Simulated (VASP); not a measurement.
# KBr (Fm-3m) in VASP: single point with PBE

Aim: the single point of KBr with PBE.

Program: VASP 6.6.1. These are calculated values, not measurements. Logs are shortened: lines on timing, memory, paths and dates and some standing lists are left out, and cuts for length are marked.

### Step 1. The cell of the first run

The structure is cubic, space group Fm-3m (No. 225). The conventional cell has a = 6.567 Å, b = 6.567 Å, c = 6.567 Å, α = 90.00°, β = 90.00°, γ = 90.00°. Within 4.3 Å of K (site symmetry m-3m) lie 6 Br at 3.28 Å. Within 4.3 Å of Br (site symmetry m-3m) lie 6 K at 3.28 Å.

### Step 2. Single point, PBE

INCAR

```
  PREC = Accurate
  ENCUT = 500
  EDIFF = 1E-6
  ISMEAR = 0
  SIGMA = 0.02
  LREAL = False
  LASPH = True
  NELM = 120
  ALGO = Normal
  ISIF = 2
  LWAVE = False
  LCHARG = False
  GGA = PE
  NBANDS = 15
  GGA_COMPAT = False
```

KPOINTS

```
regular mesh
0
Gamma
  6 6 6
```

POSCAR

```
KBr
1.0
    0.0000000000      3.2834000000      3.2834000000
    3.2834000000      0.0000000000      3.2834000000
    3.2834000000      3.2834000000      0.0000000000
K Br
1 1
Direct
    0.0000000000      0.0000000000      0.0000000000
    0.5000000000      0.5000000000      0.5000000000
```

Potentials or basis: VASP PAW PBE potentials, release 64 (K_sv, Br).

Launch:

```sh
cat potpaw_PBE.64/K_sv/POTCAR potpaw_PBE.64/Br/POTCAR > POTCAR
mpirun -np 1 vasp_std > vasp.out
```

OUTCAR:

```text
PREC = Accurate
   ENCUT = 500
   EDIFF = 1E-6
   ISMEAR = 0
   LREAL = False
   LASPH = True
   NELM = 120
   ISIF = 2
   GGA = PE

 ion  position               nearest neighbor table
   1  0.000  0.000  0.000-   2 3.28   2 3.28   2 3.28   2 3.28   2 3.28   2 3.28
   2  0.500  0.500  0.500-   1 3.28   1 3.28   1 3.28   1 3.28   1 3.28   1 3.28

  LATTYP: Found a face centered cubic cell.
 ALAT       =     6.5668000000

  Lattice vectors:

 A1 = (   0.0000000000,   3.2834000000,   3.2834000000)
 A2 = (   3.2834000000,   0.0000000000,   3.2834000000)
 A3 = (   3.2834000000,   3.2834000000,   0.0000000000)

Analysis of symmetry for initial positions (statically):
=====================================================================
 Subroutine PRICEL returns:
 Original cell was already a primitive cell.

 Routine SETGRP: Setting up the symmetry group for a
 face centered cubic supercell.

 Subroutine GETGRP returns: Found 48 space group operations
 (whereof 48 operations were pure point group operations)
 out of a pool of 48 trial point group operations.

The static configuration has the point symmetry O_h .

Analysis of symmetry for dynamics (positions and initial velocities):
=====================================================================
 Subroutine PRICEL returns:
 Original cell was already a primitive cell.

 Routine SETGRP: Setting up the symmetry group for a
 face centered cubic supercell.

 Subroutine GETGRP returns: Found 48 space group operations
 (whereof 48 operations were pure point group operations)
 out of a pool of 48 trial point group operations.

The dynamic configuration has the point symmetry O_h .

 Subroutine INISYM returns: Found 48 space group operations
 (whereof 48 operations are pure point group operations),
 and found     1 'primitive' translations

----------------------------------------------------------------------------------------

                                     Primitive cell

  volume of cell :      70.7948

  direct lattice vectors                    reciprocal lattice vectors
     0.000000000  3.283400000  3.283400000    -0.152281172  0.152281172  0.152281172
     3.283400000  0.000000000  3.283400000     0.152281172 -0.152281172  0.152281172
     3.283400000  3.283400000  0.000000000     0.152281172  0.152281172 -0.152281172

  length of vectors
     4.643428811  4.643428811  4.643428811     0.263758727  0.263758727  0.263758727

  position of ions in fractional coordinates (direct lattice)
     0.000000000  0.000000000  0.000000000
     0.500000000  0.500000000  0.500000000

  ion indices of the primitive-cell ions
   primitive index   ion index
                 1           1
                 2           2

----------------------------------------------------------------------------------------

 KPOINTS: regular mesh

Automatic generation of k-mesh.
 Grid dimensions read from file:
 generate k-points for:    6    6    6

 Generating k-lattice:

  Cartesian coordinates                     Fractional coordinates (reciprocal lattice)
    -0.025380195  0.025380195  0.025380195     0.166666667  0.000000000  0.000000000
     0.025380195 -0.025380195  0.025380195     0.000000000  0.166666667  0.000000000
     0.025380195  0.025380195 -0.025380195     0.000000000  0.000000000  0.166666667

  Length of vectors
     0.043959788  0.043959788  0.043959788

  Shift w.r.t. Gamma in fractional coordinates (k-lattice)
     0.000000000  0.000000000  0.000000000

 Subroutine IBZKPT returns following result:
 ===========================================

 Found     16 irreducible k-points:

 Following reciprocal coordinates:
            Coordinates               Weight
  0.000000  0.000000  0.000000      1.000000
  0.166667  0.000000  0.000000      8.000000
  0.333333  0.000000  0.000000      8.000000
  0.500000  0.000000  0.000000      4.000000
  0.166667  0.166667  0.000000      6.000000
  0.333333  0.166667  0.000000     24.000000
[... 8 lines left out ...]
 -0.333333  0.333333  0.166667     24.000000
 -0.333333  0.500000  0.166667     12.000000
   k-points           NKPTS =     16   k-points in BZ     NKDIM =     16   number of bands    NBANDS=     15
   number of dos      NEDOS =    301   number of ions     NIONS =      2
   total plane-waves  NPLWV =  46656
   dimension x,y,z NGX =    36 NGY =   36 NGZ =   36
   dimension x,y,z NGXF=    72 NGYF=   72 NGZF=   72
   ions per type =               1   1
   NGX,Y,Z   is equivalent  to a cutoff of  12.89, 12.89, 12.89 a.u.
   NGXF,Y,Z  is equivalent  to a cutoff of  25.78, 25.78, 25.78 a.u.
 SYSTEM =  unknown system
   PREC   = accura    normal or accurate (medium, high low for compatibility)
   ISTART =      0    job   : 0-new  1-cont  2-samecut
   ICHARG =      2    charge: 1-file 2-atom 10-const
   ISPIN  =      1    spin polarized calculation?
   LNONCOLLINEAR =      F non collinear calculations
   LSORBIT =      F    spin-orbit coupling
   LASPH  =      T    aspherical Exc in radial PAW
   ENCUT  =  500.0 eV  36.75 Ry    6.06 a.u.   8.47  8.47  8.47*2*pi/ulx,y,z
   NELM   =    120;   NELMIN=  2; NELMDL= -5     # of ELM steps
   EDIFF  = 0.1E-05   stopping-criterion for ELM
   LREAL  =      F    real-space projection
   EDIFFG = 0.1E-04   stopping-criterion for IOM
   NSW    =      0    number of steps for IOM
   IBRION =     -1    ionic relax: 0-MD 1-quasi-New 2-CG
   NFREE  =      0    steps in history (QN), initial steepest desc. (CG)
   ISIF   =      2    stress and relaxation
   ISYM   =      2    0-nonsym 1-usesym 2-fastsym
   POTIM  = 0.5000    time-step for ionic-motion
   TEBEG  =    0.0;   TEEND  =   0.0 temperature during run
   PSTRESS=    0.0 pullay stress
   NELECT =      16.0000    total number of electrons
   NUPDOWN=      -1.0000    fix difference up-down
   EMIN   =  10.00;   EMAX   =-10.00  energy-range for DOS
   EFERMI =   0.00;   METHOD = LEGACY
   ISMEAR =     0;   SIGMA  =   0.02  broadening in eV -4-tet -1-fermi 0-gaus
   EFERMI_NEDOS =   21; number of points for ismear=-14 and -15
   IALGO  =     38    algorithm
   IMIX   =      4    mixing-type and parameters
     AMIX     =   0.40;   BMIX     =  1.00
     AMIX_MAG =   1.60;   BMIX_MAG =  1.00
  volume/ion in A,a.u.               =      35.40       238.87
  Fermi-wavevector in a.u.,A,eV,Ry     =   0.997197  1.884429 13.529663  0.994402
  Thomas-Fermi vector in A             =   2.129337
   LORBIT       =      0    0 simple, 1 ext, 2 COOP (PROOUT), +10 PAW based schemes
   GGA     = PE    functional components
   LHFCALC =     F    Hartree Fock is set to
   AEXX    =    0.0000 exact exchange contribution
   IVDW    =     0    specifies the selected vdW correction
   LEPSILON=     F    determine dielectric tensor
   LRPA    =     F    only Hartree local field effects (RPA)
 non-spin polarized calculation
 Gauss-broadening in eV      SIGMA  =   0.02
  energy-cutoff  :      500.00
  volume of cell :       70.79
 maximum number of plane-waves:      1820
 NGX is ok and might be reduce to    36

 number of electron      15.9999999 magnetization

 Free energy of the ion-electron system (eV)
  ---------------------------------------------------
  ext. energy  EPLUGINS =         0.00000000
  ---------------------------------------------------
  free energy    TOTEN  =        -6.20893136 eV

  energy without entropy =       -6.20893136  energy(sigma->0) =       -6.20893136

 E-fermi :  -1.5137     XC(G=0):  -7.4313

 val. band max:       -1.6798650526   @ k =   0.0000   0.0000   0.0000
 cond. band min:       2.7949772070   @ k =   0.0000   0.0000   0.0000
 fundamental gap:      4.4748422596
 Fermi energy:        -1.5137002184

 k-point     1 :       0.0000    0.0000    0.0000
  band No.  band energies     occupation
      1     -29.4291      2.00000
      2     -13.9908      2.00000
      3     -12.9075      2.00000
      4     -12.9075      2.00000
      5     -12.9075      2.00000
      6      -1.6799      2.00000
      7      -1.6799      2.00000
      8      -1.6799      2.00000
      9       2.7950      0.00000
     10       5.9270      0.00000
     11       5.9270      0.00000
     12       5.9270      0.00000
     13       6.7598      0.00000
     14       6.7598      0.00000
     15       9.9615      0.00000

 k-point     2 :       0.1667    0.0000    0.0000
  band No.  band energies     occupation
      1     -29.4276      2.00000
      2     -14.0432      2.00000
      3     -12.9089      2.00000
      4     -12.9089      2.00000
      5     -12.8367      2.00000
      6      -2.0552      2.00000
      7      -1.7718      2.00000
      8      -1.7718      2.00000
      9       3.4605      0.00000
     10       5.7911      0.00000
     11       6.2564      0.00000
     12       6.2564      0.00000
     13       7.1270      0.00000
     14       7.1270      0.00000
     15      10.8618      0.00000

 k-point     3 :       0.3333    0.0000    0.0000
  band No.  band energies     occupation
      1     -29.4245      2.00000
      2     -14.1331      2.00000
      3     -12.9118      2.00000
      4     -12.9118      2.00000
      5     -12.7092      2.00000
      6      -2.6426      2.00000
      7      -1.9441      2.00000
      8      -1.9441      2.00000
      9       4.5645      0.00000
     10       6.0753      0.00000
     11       7.1382      0.00000
     12       7.1382      0.00000
     13       8.0514      0.00000
     14       8.0514      0.00000
     15       9.9040      0.00000
[... 199 lines left out ...]
 k-point    15 :      -0.3333    0.3333    0.1667
  band No.  band energies     occupation
      1     -29.4216      2.00000
      2     -14.0407      2.00000
      3     -12.9594      2.00000
      4     -12.9454      2.00000
      5     -12.7762      2.00000
      6      -2.5269      2.00000
      7      -2.2203      2.00000
      8      -2.0877      2.00000
      9       5.5524      0.00000
     10       5.9299      0.00000
     11       6.9371      0.00000
     12       7.5365      0.00000
     13       8.6993      0.00000
     14       9.0238      0.00000
     15       9.4340      0.00000

 k-point    16 :      -0.3333    0.5000    0.1667
  band No.  band energies     occupation
      1     -29.4212      2.00000
      2     -13.9654      2.00000
      3     -12.9891      2.00000
      4     -12.9601      2.00000
      5     -12.8405      2.00000
      6      -2.4019      2.00000
      7      -2.1694      2.00000
      8      -2.1377      2.00000
      9       4.9142      0.00000
     10       6.3044      0.00000
     11       6.6555      0.00000
     12       7.6199      0.00000
     13       8.3613      0.00000
     14       9.1634      0.00000
     15       9.7152      0.00000

------------------------ aborting loop because EDIFF is reached ----------------------------------------

  FORCE on cell =-STRESS in cart. coord.  units (eV):
  Direction    XX          YY          ZZ          XY          YZ          ZX
  --------------------------------------------------------------------------------------
  -------------------------------------------------------------------------------------
  Total        0.4504992      0.4504992      0.4504992     -0.0000000      0.0000000      0.0000000
  in kB       10.1953746     10.1953746     10.1953746     -0.0000000      0.0000000      0.0000000
  external PRESSURE =      10.1953746 kB  Pullay stress =       0.0000000 kB

 VOLUME and BASIS-vectors are now :
 -----------------------------------------------------------------------------
  energy-cutoff  :      500.00
  volume of cell :       70.79
      direct lattice vectors                 reciprocal lattice vectors
     0.000000000  3.283400000  3.283400000    -0.152281172  0.152281172  0.152281172
     3.283400000  0.000000000  3.283400000     0.152281172 -0.152281172  0.152281172
     3.283400000  3.283400000  0.000000000     0.152281172  0.152281172 -0.152281172

 POSITION                                       TOTAL-FORCE (eV/Angst)
 -----------------------------------------------------------------------------------
      0.00000      0.00000      0.00000        -0.000000      0.000000     -0.000000
      3.28340      3.28340      3.28340         0.000000      0.000000      0.000000
 -----------------------------------------------------------------------------------
    total drift:                                0.000000      0.000000      0.000000

  FREE ENERGIE OF THE ION-ELECTRON SYSTEM (eV)
  ---------------------------------------------------
  free  energy   TOTEN  =        -6.2089313625 eV

  energy  without entropy=       -6.2089313625  energy(sigma->0) =       -6.20893136
```

Run time: 15 s. Hardware: 1 thread of Intel Xeon (Emerald Rapids), shared host; peak memory 0.2 GiB.

What came out:

```yaml
Free_energy: -6.2089 eV
Pressure: 1.0 GPa
Band_gap_on_the_k_mesh: 4.47 eV
```
